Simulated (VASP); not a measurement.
# TcPt (P4/mmm) in VASP: further runs

TcPt is run at these levels: LDA; tasks: single point, relaxation of volume and atoms at fixed shape.

All numbers are computed with VASP 6.6.1; they aren't measurements. Logs are shortened: lines on timing, memory, paths and dates and some standing lists are left out, and cuts for length are marked.

## (1) The cell of the first run

It takes space group P4/mmm (No. 123, tetragonal). The conventional cell has a = 2.714 Å, b = 2.714 Å, c = 3.839 Å, α = 90.00°, β = 90.00°, γ = 90.00°. Within 3.6 Å of Tc (site symmetry 4/mmm) lie 4 Tc at 2.71 Å and 8 Pt at 2.71 Å. Within 3.6 Å of Pt (site symmetry 4/mmm) lie 8 Tc at 2.71 Å and 4 Pt at 2.71 Å.

## (2) Single point, LDA

Contents of INCAR:

```
SYSTEM = TcPt
PREC     = Accurate       ! precision mode
ENCUT    = 520            ! plane-wave cutoff, eV
EDIFF    = 1E-6           ! SCF threshold, eV
ISMEAR   = -1             ! smearing method
SIGMA    = 0.05           ! smearing width, eV
LREAL    = .FALSE.        ! projectors in reciprocal space
LASPH    = .TRUE.         ! aspherical terms in the spheres
NELM     = 80             ! most SCF steps
ALGO     = Normal         ! electronic algorithm
ISIF     = 2              ! what is computed and relaxed
LWAVE    = .FALSE.        ! write WAVECAR
LCHARG   = .FALSE.        ! write CHGCAR
NBANDS   = 31             ! bands
```

Contents of KPOINTS:

```
regular mesh
0
G
  6 6 6
  0 0 0
```

Contents of POSCAR:

```
TcPt
1.0
    3.8385450927      0.0000000000      0.0000000000
    0.0000000000      3.8385450927      0.0000000000
    0.0000000000      0.0000000000      3.8385450927
Tc Pt
2 2
Direct
    0.0000000000      0.0000000000      0.0000000000
    0.0000000000      0.5000000000      0.5000000000
    0.5000000000      0.0000000000      0.5000000000
    0.5000000000      0.5000000000      0.0000000000
```

Potentials or basis: VASP PAW LDA potentials, release 64 (Tc_pv, Pt).

Started as:

```console
cat potpaw_LDA.64/Tc_pv/POTCAR potpaw_LDA.64/Pt/POTCAR > POTCAR
mpirun -np 1 vasp_std > vasp.out
```

OUTCAR:

```text
SYSTEM = TcPt
   PREC = Accurate
   ENCUT = 520
   EDIFF = 1E-6
   ISMEAR = -1
   LREAL = .FALSE.
   LASPH = .TRUE.
   NELM = 80
   ISIF = 2

 ion  position               nearest neighbor table
   1  0.000  0.000  0.000-   2 2.71   3 2.71   4 2.71   2 2.71   3 2.71   2 2.71   4 2.71   2 2.71
                             3 2.71   4 2.71   3 2.71   4 2.71
   2  0.000  0.500  0.500-   1 2.71   3 2.71   4 2.71   1 2.71   4 2.71   1 2.71   3 2.71   1 2.71
                             3 2.71   4 2.71   4 2.71   3 2.71
   3  0.500  0.000  0.500-   1 2.71   2 2.71   4 2.71   1 2.71   4 2.71   2 2.71   4 2.71   4 2.71
                             1 2.71   2 2.71   1 2.71   2 2.71
   4  0.500  0.500  0.000-   1 2.71   2 2.71   3 2.71   2 2.71   3 2.71   1 2.71   3 2.71   3 2.71
                             1 2.71   2 2.71   2 2.71   1 2.71

  LATTYP: Found a simple cubic cell.
 ALAT       =     3.8385450927

  Lattice vectors:

 A1 = (   3.8385450927,   0.0000000000,   0.0000000000)
 A2 = (   0.0000000000,   3.8385450927,   0.0000000000)
 A3 = (   0.0000000000,   0.0000000000,   3.8385450927)

Analysis of symmetry for initial positions (statically):
=====================================================================
 Subroutine PRICEL returns following result:

  LATTYP: Found a simple tetragonal cell.
 ALAT       =     2.7142612649
 C/A-ratio  =     1.4142135624

  Lattice vectors:

 A1 = (   0.0000000000,   1.9192725463,  -1.9192725463)
 A2 = (   0.0000000000,   1.9192725463,   1.9192725464)
 A3 = (   3.8385450927,   0.0000000000,   0.0000000000)

   2 primitive cells build up your supercell.

 Routine SETGRP: Setting up the symmetry group for a
 simple cubic supercell.

 Subroutine GETGRP returns: Found 16 space group operations
 (whereof 16 operations were pure point group operations)
 out of a pool of 48 trial point group operations.

The static configuration has the point symmetry D_4h.

Analysis of symmetry for dynamics (positions and initial velocities):
=====================================================================
 Subroutine PRICEL returns following result:

  LATTYP: Found a simple tetragonal cell.
 ALAT       =     2.7142612649
 C/A-ratio  =     1.4142135624

  Lattice vectors:

 A1 = (   0.0000000000,   1.9192725463,  -1.9192725463)
 A2 = (   0.0000000000,   1.9192725463,   1.9192725464)
 A3 = (   3.8385450927,   0.0000000000,   0.0000000000)

   2 primitive cells build up your supercell.

[... 106 lines left out ...]
   NELM   =     80;   NELMIN=  2; NELMDL= -5     # of ELM steps
   EDIFF  = 0.1E-05   stopping-criterion for ELM
   LREAL  =      F    real-space projection
   EDIFFG = 0.1E-04   stopping-criterion for IOM
   NSW    =      0    number of steps for IOM
   IBRION =     -1    ionic relax: 0-MD 1-quasi-New 2-CG
   NFREE  =      0    steps in history (QN), initial steepest desc. (CG)
   ISIF   =      2    stress and relaxation
   ISYM   =      2    0-nonsym 1-usesym 2-fastsym
   POTIM  = 0.5000    time-step for ionic-motion
   TEBEG  =    0.0;   TEEND  =   0.0 temperature during run
   PSTRESS=    0.0 pullay stress
   NELECT =      46.0000    total number of electrons
   NUPDOWN=      -1.0000    fix difference up-down
   EMIN   =  10.00;   EMAX   =-10.00  energy-range for DOS
   EFERMI =   0.00;   METHOD = LEGACY
   ISMEAR =    -1;   SIGMA  =   0.05  broadening in eV -4-tet -1-fermi 0-gaus
   EFERMI_NEDOS =   21; number of points for ismear=-14 and -15
   IALGO  =     38    algorithm
   IMIX   =      4    mixing-type and parameters
     AMIX     =   0.40;   BMIX     =  1.00
     AMIX_MAG =   1.60;   BMIX_MAG =  1.00
  volume/ion in A,a.u.               =      14.14        95.42
  Fermi-wavevector in a.u.,A,eV,Ry     =   1.528132  2.887750 31.772143  2.335187
  Thomas-Fermi vector in A             =   2.635933
   LORBIT       =      0    0 simple, 1 ext, 2 COOP (PROOUT), +10 PAW based schemes
   GGA     = CA    functional components
   LHFCALC =     F    Hartree Fock is set to
   AEXX    =    0.0000 exact exchange contribution
   IVDW    =     0    specifies the selected vdW correction
   LEPSILON=     F    determine dielectric tensor
   LRPA    =     F    only Hartree local field effects (RPA)
 non-spin polarized calculation
  energy-cutoff  :      520.00
  volume of cell :       56.56
 maximum number of plane-waves:      1568
 NGX is ok and might be reduce to    30

 number of electron      46.0000003 magnetization

 Free energy of the ion-electron system (eV)
  ---------------------------------------------------
  ext. energy  EPLUGINS =         0.00000000
  ---------------------------------------------------
  free energy    TOTEN  =       -38.83813402 eV

  energy without entropy =      -38.79580202  energy(sigma->0) =      -38.81696802

 E-fermi :  13.0549     XC(G=0): -14.0881

 val. band max:       13.0497438879   @ k =   0.5000   0.3333   0.1667
 cond. band min:      13.0582731280   @ k =   0.5000   0.0000   0.0000
 fundamental gap:      0.0085292401
 Fermi energy:        13.0548588877

 k-point     1 :       0.0000    0.0000    0.0000
  band No.  band energies     occupation
      1     -26.3282      2.00000
      2     -26.3282      2.00000
      3     -26.0936      2.00000
      4     -25.9401      2.00000
      5     -25.6978      2.00000
      6     -25.6978      2.00000
[... 805 lines left out ...]
     30      19.1234      0.00000
     31      20.7047      0.00000

 [... further k-points ...]

------------------------ aborting loop because EDIFF is reached ----------------------------------------

  FORCE on cell =-STRESS in cart. coord.  units (eV):
  Direction    XX          YY          ZZ          XY          YZ          ZX
  --------------------------------------------------------------------------------------
  -------------------------------------------------------------------------------------
  Total        3.5221364     -1.5401063     -1.5401063     -0.0000000      0.0000000     -0.0000000
  in kB       99.7738678    -43.6276016    -43.6276016     -0.0000000      0.0000000     -0.0000000
  external PRESSURE =       4.1728882 kB  Pullay stress =       0.0000000 kB

 VOLUME and BASIS-vectors are now :
 -----------------------------------------------------------------------------
  energy-cutoff  :      520.00
  volume of cell :       56.56
      direct lattice vectors                 reciprocal lattice vectors
     3.838545093  0.000000000  0.000000000     0.260515371  0.000000000  0.000000000
     0.000000000  3.838545093  0.000000000     0.000000000  0.260515371  0.000000000
     0.000000000  0.000000000  3.838545093     0.000000000  0.000000000  0.260515371

 POSITION                                       TOTAL-FORCE (eV/Angst)
 -----------------------------------------------------------------------------------
      0.00000      0.00000      0.00000         0.000000     -0.000000     -0.000000
      0.00000      1.91927      1.91927         0.000000     -0.000000     -0.000000
      1.91927      0.00000      1.91927        -0.000000      0.000000      0.000000
      1.91927      1.91927      0.00000         0.000000     -0.000000     -0.000000
 -----------------------------------------------------------------------------------
    total drift:                                0.000000      0.000000     -0.000000

  FREE ENERGIE OF THE ION-ELECTRON SYSTEM (eV)
  ---------------------------------------------------
  free  energy   TOTEN  =       -38.8381340158 eV

  energy  without entropy=      -38.7958020167  energy(sigma->0) =      -38.81696802
```

stdout:

```text
POSCAR found type information on POSCAR TcPt
 POSCAR found :  2 types and       4 ions
 scaLAPACK will be used
 LDA part: xc-table for (Slater(with rela. corr.)+CA(PZ))
 , standard interpolation
 POSCAR, INCAR and KPOINTS ok, starting setup
 FFT: planning ... GRIDC
 FFT: planning ... GRID_SOFT
 FFT: planning ... GRID
 WAVECAR not read
 entering main loop
```

It took 27 s on 1 thread of Intel Xeon 6975P-C (Granite Rapids), shared host; peak memory 0.19 GiB.

Results:

* Free energy: -38.8381 eV
* Pressure: 0.4 GPa
* Band gap on the k mesh: zero (bands 23 and 24 overlap by 2.67 eV)

Levels at points of the mesh, in eV from the Fermi level:
```tsv
k point	band 21	band 22	band 23	band 24	band 25	band 26
(0.00, 0.00, 0.00)	1.74	1.74	1.80	1.84	1.94	1.94
(0.50, 0.00, 0.00)	-1.50	-1.41	-0.32	-0.32	0.00	0.03
(0.00, 0.50, 0.00)	-1.08	-1.08	-0.56	-0.56	0.13	0.13
(0.50, 0.50, 0.00)	-0.82	-0.82	-0.79	-0.79	-0.71	-0.71
(0.00, 0.50, 0.50)	-2.51	-2.51	-0.87	-0.87	0.29	0.29
(0.50, 0.50, 0.50)	0.14	0.14	0.27	0.27	1.10	1.10
```

Caveat: the stress differs along the axes, from -4 to 10 GPa; spin-orbit coupling is left out, which moves the levels of the heavy elements.

## (3) Relaxation of volume and atoms at fixed shape, LDA

This run uses another cell than the first one, of 14.66 Å³/atom.

Contents of INCAR:

```
SYSTEM = TcPt
  PREC = Accurate
  ENCUT = 600
  EDIFF = 1E-6
  ISMEAR = -1
  SIGMA = 0.05
  LREAL = .False.
  LASPH = .True.
  NELM = 80
  ALGO = Normal
  ISIF = 8
  LWAVE = .False.
  LCHARG = .False.
  IBRION = 2
  NSW = 80
  EDIFFG = -0.01
```

Contents of KPOINTS:

```
Automatic mesh
0
Gamma
  6 6 6
  0 0 0
```

Contents of POSCAR:

```
TcPt
1.0
    3.8850000000      0.0000000000      0.0000000000
    0.0000000000      3.8850000000      0.0000000000
    0.0000000000      0.0000000000      3.8850000000
Tc Pt
2 2
Direct
    0.0000000000      0.0000000000      0.0000000000
    0.0000000000      0.5000000000      0.5000000000
    0.5000000000      0.0000000000      0.5000000000
    0.5000000000      0.5000000000      0.0000000000
```

Potentials or basis: VASP PAW LDA potentials, release 64 (Tc_pv, Pt).

Started as:

```console
cat potpaw_LDA.64/Tc_pv/POTCAR potpaw_LDA.64/Pt/POTCAR > POTCAR
mpirun -np 1 vasp_std > vasp.out
```

Wall time 63 s (1 thread of Intel Xeon 6975P-C (Granite Rapids), shared host); peak memory 0.21 GiB.

The run converged. Its results:

```
Free energy                           : -38.8396 eV
Relaxed volume                        : 14.17 Å³/atom
Relaxed cell                          : a = 3.841 Å, b = 3.841 Å, c = 3.841 Å, α = 90.00°, β = 90.00°, γ = 90.00°
Space group after relaxing (to 0.1 Å) : P4/mmm (No. 123)
Energy gained by relaxing             : 17.0 meV/atom
Ionic steps                           : 4
Pressure after relaxing               : -0.1 GPa
Band gap on the k mesh                : zero (bands 23 and 24 overlap by 2.67 eV)
```

Stress tensor (GPa, compression positive):
```
 9.38  0.00  0.00
 0.00 -4.86  0.00
 0.00  0.00 -4.86
```

The path:
```csv
step,energy change (eV),largest force (eV/Å),pressure (GPa),volume (Å³)
1,0.0000,0.0000,-10.65,58.64
2,0.7321,0.0000,48.36,50.75
3,-0.0680,0.0000,-0.52,56.74
4,-0.0681,0.0000,-0.11,56.67
```

Final structure:
```
CELL_PARAMETERS angstrom
3.84098 0.00000 0.00000
0.00000 3.84098 0.00000
0.00000 0.00000 3.84098
ATOMIC_POSITIONS crystal
Tc 0.00000 0.00000 0.00000
Tc 0.00000 0.50000 0.50000
Pt 0.50000 0.00000 0.50000
Pt 0.50000 0.50000 0.00000
```

Levels at points of the mesh, in eV from the Fermi level:
```tsv
k point	band 19	band 20	band 21	band 22	band 23	band 24	band 25	band 26	band 27
(0.00, 0.00, 0.00)	0.02	0.29	1.73	1.73	1.80	1.83	1.93	1.93	2.31
(0.50, 0.00, 0.00)	-2.86	-2.81	-1.50	-1.40	-0.32	-0.32	0.00	0.03	1.43
(0.00, 0.50, 0.00)	-1.30	-1.30	-1.08	-1.08	-0.55	-0.55	0.13	0.13	1.79
(0.50, 0.50, 0.00)	-3.31	-3.31	-0.82	-0.82	-0.78	-0.78	-0.71	-0.71	3.28
(0.00, 0.50, 0.50)	-3.26	-3.26	-2.51	-2.51	-0.87	-0.87	0.29	0.29	1.78
(0.50, 0.50, 0.50)	-0.47	-0.47	0.13	0.13	0.27	0.27	1.10	1.10	1.68
```

Caveat: spin-orbit coupling is left out, which moves the levels of the heavy elements.
